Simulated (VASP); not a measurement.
Here is a VASP 6.6.1 calculation.

INCAR

```
ALGO = Normal
EDIFF = 1E-6
ENCUT = 520
GGA = PE
GGA_COMPAT = F
ISIF = 2
ISMEAR = -1
ISPIN = 2
LASPH = T
LCHARG = F
LORBIT = 11
LREAL = Auto
LWAVE = F
MAGMOM = 0 0.41 0.01 0.01 0.09 0.54 0 0 0 0.54 0 0 0 0 0 0 0 0 0 0 0 0 0 0 0 0 0 0 0 0 0
NBANDS = 93
NELM = 200
NUPDOWN = 2.0
PREC = Accurate
SIGMA = 0.01
```

KPOINTS

```
k-points
0
Gamma
  1 1 1
```

File POSCAR:

```
Al14GeN16
1.0
    6.2595139128      0.0000000578      0.0000000000
   -3.1297570064      5.4208980350      0.0000000000
    0.0000000000      0.0000000000     10.0348065929
Ge N Al
1 16 14
Direct
    0.3353996999      0.1636850656      0.2520814055
    0.3475178381      0.1516325984      0.4362464518
    0.1691490725      0.3293243548      0.1900826305
    0.3316526181      0.1665173752      0.9406759374
    0.1656678188      0.3331701256      0.7044740849
    0.3453085472      0.6952052029      0.4380619555
    0.1657070094      0.8297912196      0.1879429407
    0.3316499299      0.6692358835      0.9411306141
    0.1648308809      0.8326072804      0.6922103056
    0.8008630647      0.1515513159      0.4376764231
    0.6693366119      0.3337269576      0.1878746146
    0.8292765094      0.1672032356      0.9413409634
    0.6662438922      0.3339379957      0.6923514799
    0.8307921972      0.6679367885      0.4401800123
    0.6676556862      0.8305854023      0.1886267677
    0.8307946919      0.6679351900      0.9408417452
    0.6665168861      0.8320524137      0.6933694090
    0.3304375318      0.1681721742      0.7473178120
    0.1656372229      0.3330838586      0.9935811931
    0.3371961025      0.6658566529      0.2548154825
    0.1594602025      0.8250631363      0.5047880543
    0.3310414930      0.6652136259      0.7474930875
    0.1653656176      0.8329790460      0.9957840754
    0.8325103072      0.1614590729      0.2546363731
    0.6736534301      0.3393721745      0.5048983054
    0.8334591032      0.1675716632      0.7476321077
    0.6655182900      0.3334636516      0.9957694220
    0.8306466962      0.6684275079      0.2527754598
    0.6651402933      0.8325955410      0.5045235747
    0.8311796432      0.6676769619      0.7514804785
    0.6650655020      0.8336696285      0.9991650663
```

Potentials or basis: VASP PAW PBE potentials, release 64 (Ge_d, N, Al).

The run is started by

```console
$ cat potpaw_PBE.64/Ge_d/POTCAR potpaw_PBE.64/N/POTCAR potpaw_PBE.64/Al/POTCAR > POTCAR
$ mpirun -np 1 vasp_gam > vasp.out
```

Problem. Predict the pressure.

Solution. 2.4 GPa.

Problem. What does it give for the largest force?

Solution. 1.499 eV/Å.

Forces on the atoms (eV/Å):
```
Ge   0.176 -0.103 -0.321
N    0.640 -0.389 -0.405
N    0.051 -0.035  0.615
N    0.347 -0.175  0.545
N   -0.284  0.151  1.464
N    0.089  0.352  0.098
N   -0.160  0.333  0.474
N    0.184  0.071  0.636
N   -0.066  0.099  0.064
N   -0.254 -0.205  0.089
N   -0.373 -0.053  0.464
N    0.051 -0.202  0.618
N   -0.122  0.004  0.057
N    0.155 -0.078  0.638
N   -0.162  0.111  0.739
N    0.181 -0.097  0.360
N   -0.268  0.162 -0.073
Al  -0.607  0.359 -0.212
Al  -0.117  0.060 -1.102
Al   0.131  0.099 -1.326
Al  -0.557  0.270  0.158
Al   0.078 -0.993 -0.131
Al   0.083  0.195 -0.458
Al  -0.018 -0.180 -1.337
Al  -0.509  0.346  0.160
Al   0.898  0.432 -0.139
Al  -0.130 -0.173 -0.460
Al   0.109 -0.064 -0.823
Al   0.618 -0.378  0.461
Al   0.153 -0.092 -0.325
Al  -0.317  0.175 -0.530
```

Caveat: the k points lie up to 1.16 Å⁻¹ apart, too coarse for converged energies, forces and pressures; the total moment is fixed, so each spin has its own Fermi level and the state may be an excited one.

The PBE single point behind this (31 atoms in its input) took 3.2 min on one MPI rank of Intel Xeon 8481C. The host was shared, so the time is rough.
